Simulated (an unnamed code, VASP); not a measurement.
# AlN in VASP and in the unnamed code

The input INCAR:

```
ALGO = Normal ; EDIFF = 1E-6
EDIFFG = -0.01 ; ENCUT = 520
GGA = CA ; IBRION = 2
ISIF = 2 ; ISMEAR = 0
LASPH = True ; LCHARG = False
LREAL = False ; LWAVE = False
NELM = 60 ; NSW = 50
PREC = Accurate ; SIGMA = 0.05
```

Contents of KPOINTS:

```
k-points
0
Gamma
  9 9 6
```

POSCAR

```
AlN
1.0
    3.0886152983      0.0000000000     -0.4632922947
   -1.5443076491      2.6748193108      0.2316461474
   -0.7415376399      0.0000000000      4.8115905661
Al N
2 2
Direct
    0.3333333333      0.6666666667      0.0015210172
    0.6666666667      0.3333333333      0.5015210172
    0.3333333333      0.6666666667      0.3834789828
    0.6666666667      0.3333333333      0.8834789828
```

Input for the unnamed code:

```yaml
crystal:
  lattice:
    - [3.0886152983, 0.0, -0.4632922947]
    - [-1.5443076491, 2.6748193108, 0.2316461474]
    - [-0.7415376399, 0.0, 4.8115905661]
  atoms:
    - { symbol: Al, position: [0.3333333333, 0.6666666667, 0.0015210172] }
    - { symbol: Al, position: [0.6666666667, 0.3333333333, 0.5015210172] }
    - { symbol: "N", position: [0.3333333333, 0.6666666667, 0.3834789828] }
    - { symbol: "N", position: [0.6666666667, 0.3333333333, 0.8834789828] }
basis:
  ecutwfc: 520.0
kpoints:
  mp_grid: { grid: [9, 9, 6] }
hamiltonian:
  xc: lda
  pseudopotentials: { kind: paw, paw: { folder: soft_1 } }
scf:
  occupations: { method: gaussian, width: 0.05 }
output:
  forces: true
  stress: true
  eigenvalues: true
relax:
  adjacent_minimum: "off"
  f_tol: 0.01
  max_steps: 30
```

Change from the starting cell: engineering shear strain xz -0.3000, normal strain along z -0.0267.

Alike in both runs: task relaxation of the atoms; functional LDA; k mesh 9 × 9 × 6; occupations gaussian, width 0.05 eV; no spin polarisation.

|  | VASP | unnamed code |
| --- | --- | --- |
| version | VASP 6.6.1 | unnamed code |
| potentials or method | VASP PAW LDA potentials, release 64 (Al, N) | scalar-relativistic, plane waves, PAW |
| plane-wave cutoff (eV) | 520 | 520 |
| valence electrons in the cell | 16 | 16 |

|  | VASP | unnamed code | unnamed code less VASP |
| --- | --- | --- | --- |
| gap on the k mesh at the Fermi level, each at its own relaxed structure (eV) | 2.66 | 2.66 | +0.002 |

The unnamed code warns that its potentials were made for another functional, while VASP's fit it. LDA's correlation is that of Perdew and Zunger in VASP and of Perdew and Wang (1992) in the unnamed code. The unnamed code's warnings: stress scf threshold loose.

How long it took:

- unnamed code: 34 s of wall time on 1 thread of an Intel Xeon Platinum 8259CL (Skylake/Cascade Lake), started by `dft run input.yaml --threads 1 --pin off --max-ram 2048MiB --backend cpu --events-out ev --progress --plain --runs-dir out`.

Each time is that of a single run on a host shared with other jobs, which can slow it. The unnamed code's time covers its whole relaxation, of 5 steps. The unnamed code was a development build.
